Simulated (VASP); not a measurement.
A run of VASP 6.6.1 is set up as follows.

File INCAR:

```
SYSTEM = SiC
PREC     = Accurate       ! precision mode
ENCUT    = 520            ! plane-wave cutoff, eV
EDIFF    = 1E-6           ! SCF threshold, eV
ISMEAR   = 0              ! smearing method
SIGMA    = 0.1            ! smearing width, eV
LREAL    = .FALSE.        ! projectors in reciprocal space
LASPH    = .TRUE.         ! aspherical terms in the spheres
NELM     = 60             ! most SCF steps
ALGO     = Normal         ! electronic algorithm
ISIF     = 2              ! what is computed and relaxed
LWAVE    = .FALSE.        ! write WAVECAR
LCHARG   = .FALSE.        ! write CHGCAR
GGA      = PE             ! functional
NBANDS   = 36             ! bands
```

Contents of KPOINTS:

```
Automatic mesh
0
G
  8 8 2
  0 0 0
```

POSCAR

```
SiC
1.0
    1.5474216106     -2.6801718365      0.0000000000
    1.5474216106      2.6801718365      0.0000000000
    0.0000000000      0.0000000000     15.1848130317
Si C
6 6
Direct
    0.1666761845      0.8333238155      0.8577299514
    0.8333238155      0.1666761845      0.3577299514
    0.4999848465      0.5000151535      0.5244683961
    0.5000151535      0.4999848465      0.0244683961
    0.8333482772      0.1666517228      0.6911956360
    0.1666517228      0.8333482772      0.1911956360
    0.5000159569      0.4999840431      0.6498327582
    0.4999840431      0.5000159569      0.1498327582
    0.1666787188      0.8333212812      0.9827157086
    0.8333212812      0.1666787188      0.4827157086
    0.8333408908      0.1666591092      0.8161975497
    0.1666591092      0.8333408908      0.3161975497
```

Potentials or basis: VASP PAW PBE potentials, release 64 (Si, C).

Run with:

```bash
$ cat potpaw_PBE.64/Si/POTCAR potpaw_PBE.64/C/POTCAR > POTCAR
$ mpirun -np 1 vasp_std > vasp.out
```

Task: What does it give for the pressure?

Result: 0.0 GPa.

Task: What does it give for the largest force?

Result: 0.013 eV/Å.

Task: Predict the band gap on the k mesh.

Result: 2.03 eV (least direct gap 3.12 eV).

Forces on the atoms (eV/Å):
```
Si   0.000  0.000 -0.013
Si   0.000  0.000 -0.013
Si   0.000 -0.001  0.009
Si   0.000  0.001  0.009
Si   0.000  0.000  0.006
Si   0.000  0.000  0.006
C    0.000  0.001 -0.003
C    0.000 -0.001 -0.003
C    0.000  0.000 -0.007
C    0.000  0.000 -0.007
C    0.000  0.000  0.008
C    0.000  0.000  0.008
```

A k mesh can miss the band edges. PBE gaps usually lie below the measured ones, often by a third to a half.

Cost: the PBE single point behind this (12 atoms in its input) took 3.6 min on one MPI rank of Intel Xeon 8481C. The host was shared with other jobs, which can slow a run.
